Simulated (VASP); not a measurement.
Set up this calculation in VASP 6.6.1, as the native input.

* Task: single point
* Functional: PBEsol
* Potentials or basis: VASP PAW PBE potentials, release 64 (V_sv, N)
* Cutoff: 520 eV
* k mesh: 8 × 8 × 8
* Occupations: gaussian, width 0.1 eV
* Spin: no spin polarisation
* Dipole correction: no
* Further INCAR settings: ALGO = Normal; EDIFF = 1e-06; NBANDS = 32

The structure of VN2 lies in POSCAR:

```
VN2
1.0
   -2.1507500000      2.1507500000      2.4913500000
    2.1507500000     -2.1507500000      2.4913500000
    2.1507500000      2.1507500000     -2.4913500000
V N
2 4
Direct
    0.2500000000      0.2500000000      0.0000000000
    0.7500000000      0.7500000000      0.0000000000
    0.1151000000      0.6151000000      0.7302000000
    0.6151000000      0.8849000000      0.5000000000
    0.8849000000      0.3849000000      0.2698000000
    0.3849000000      0.1151000000      0.5000000000
```

These files were run (other wordings do the same):

INCAR

```
SYSTEM = VN2
  ALGO = Normal
  EDIFF = 1E-6
  ENCUT = 520
  GGA = PS
  ISIF = 2
  ISMEAR = 0
  LASPH = .True.
  LCHARG = .False.
  LREAL = .False.
  LWAVE = .False.
  NBANDS = 32
  NELM = 80
  PREC = Accurate
  SIGMA = 0.1
```

KPOINTS

```
k-points
0
Gamma
  8 8 8
  0 0 0
```

Potentials or basis: VASP PAW PBE potentials, release 64 (V_sv, N).

Command:

```sh
$ cat potpaw_PBE.64/V_sv/POTCAR potpaw_PBE.64/N/POTCAR > POTCAR
$ mpirun -np 1 vasp_std > vasp.out
```

Results of the run:

* Pressure: -10.9 GPa
* Largest force: 0.399 eV/Å
* Band gap on the k mesh: zero (band 23 reaches 11.53 eV, above the bottom of band 24 at 11.21 eV)

Caveat: the PAW data sets were made with another functional, which shifts forces and pressure a little; the run has no spin polarisation.

Wall time 59 s on 1 thread of AMD EPYC 9R45 96-Core Processor (Zen 5), with other jobs on the host, peak memory 0.18 GiB.
